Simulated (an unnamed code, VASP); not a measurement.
CeCr2B2C in VASP and in the unnamed code

```
CELL_PARAMETERS angstrom
3.76013 0.00000 0.00000
0.00000 3.76013 0.00000
0.00000 0.00000 4.92154
ATOMIC_POSITIONS crystal
Ce 0.00000 0.00000 0.00000
B 0.50000 0.50000 0.19428
B 0.50000 0.50000 0.80572
Cr 0.00000 0.50000 0.50000
Cr 0.50000 0.00000 0.50000
C 0.00000 0.00000 0.50000
```

Alike in both runs: functional r2SCAN; k mesh 5 × 5 × 4; occupations tetrahedron; no spin polarisation.

The unnamed code relaxed the structure, and its values are those at the end. VASP's run is a single point on that final structure, the one shown.

```csv
,VASP,unnamed code
version,VASP 6.6.1,unnamed code
potentials or method,"VASP PAW PBE potentials, release 64 (Ce, B, Cr_pv, C)",PAW plane waves
plane-wave cutoff (eV),520,500
valence electrons in the cell,46,50
```

VASP gave:

```
gap on the k mesh at the Fermi level (eV) : none
pressure (GPa)                            : -0.9
```

Question: What did the unnamed code give for the same quantities?

Answer: gap on the k mesh at the Fermi level (eV): none; pressure (GPa): 0.0.

VASP's potentials were made for PBE, not for r2SCAN. A gap of «none» marks a metal or a gap that the smearing closes. With one functional, cell and mesh, what is left measures potentials, basis and numerics. VASP's potentials hold 46 valence electrons a cell and the unnamed code's 50, so a difference there can come from the potentials and not from the codes. The unnamed code's warnings: band table not solved further, forces under tetrahedra, tetrahedron derivatives may miss energy slope.

Spin-orbit coupling is off throughout.
